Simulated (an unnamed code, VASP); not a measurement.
# One calculation of Cs2SnI6, two programs

The input INCAR:

```
SYSTEM = Cs2SnI6
PREC = Accurate
ENCUT = 500
EDIFF = 1E-6
ISMEAR = 0
SIGMA = 0.01
LREAL = .False.
LASPH = .True.
NELM = 120
ALGO = Normal
ISIF = 2
LWAVE = .False.
LCHARG = .False.
GGA = PS
NBANDS = 47
GGA_COMPAT = .False.
```

Contents of KPOINTS:

```
Automatic mesh
0
Gamma
  3 3 3
  0 0 0
```

Contents of POSCAR:

```
Cs2SnI6
1.0
    0.0000000000      5.8138000000      5.8138000000
    5.8138000000      0.0000000000      5.8138000000
    5.8138000000      5.8138000000      0.0000000000
Cs Sn I
2 1 6
Direct
    0.2500000000      0.2500000000      0.2500000000
    0.7500000000      0.7500000000      0.7500000000
    0.0000000000      0.0000000000      0.0000000000
    0.7546400000      0.2453600000      0.2453600000
    0.2453600000      0.2453600000      0.7546400000
    0.7546400000      0.7546400000      0.2453600000
    0.2453600000      0.7546400000      0.2453600000
    0.7546400000      0.2453600000      0.7546400000
    0.2453600000      0.7546400000      0.7546400000
```

Input for the unnamed code:

```yaml
crystal:
  lattice:
    bravais: fcc
    a: 11.6276
  space_group: 225
  atoms:
    - { symbol: Cs, position: [0.25, 0.75, 0.75] }
    - { symbol: Sn, position: [0.0, 0.0, 0.0] }
    - { symbol: I, position: [0.24536, 0.0, 0.0] }
  reduce_to_primitive: true
kpoints:
  mp_grid:
    grid: [3, 3, 3]
hamiltonian:
  xc: pbesol
scf:
  n_extra_bands: 24
  occupations:
    method: fixed
output:
  dos:
    de: 0.1
    projected: true
```

Alike in both runs: task single point; functional PBEsol; k mesh 3 × 3 × 3; no spin polarisation.

```csv
,VASP,unnamed code
version,VASP 6.6.1,unnamed code
potentials or method,"VASP PAW PBE potentials, release 64 (Cs_sv, Sn_d, I), cutoff 500 eV","plane waves, PAW"
occupations,"gaussian, width 0.01 eV",fixed
valence electrons in the cell,74,134
```

```tsv
	VASP	unnamed code	unnamed code less VASP
gap on the k mesh at the Fermi level (eV)	0.08	0.08	-0.002
```

VASP's potentials were made for PBE, not for PBEsol. VASP's potentials hold 74 valence electrons a cell and the unnamed code's 134, so a difference there can come from the potentials and not from the codes.

Neither program's run includes spin-orbit coupling.
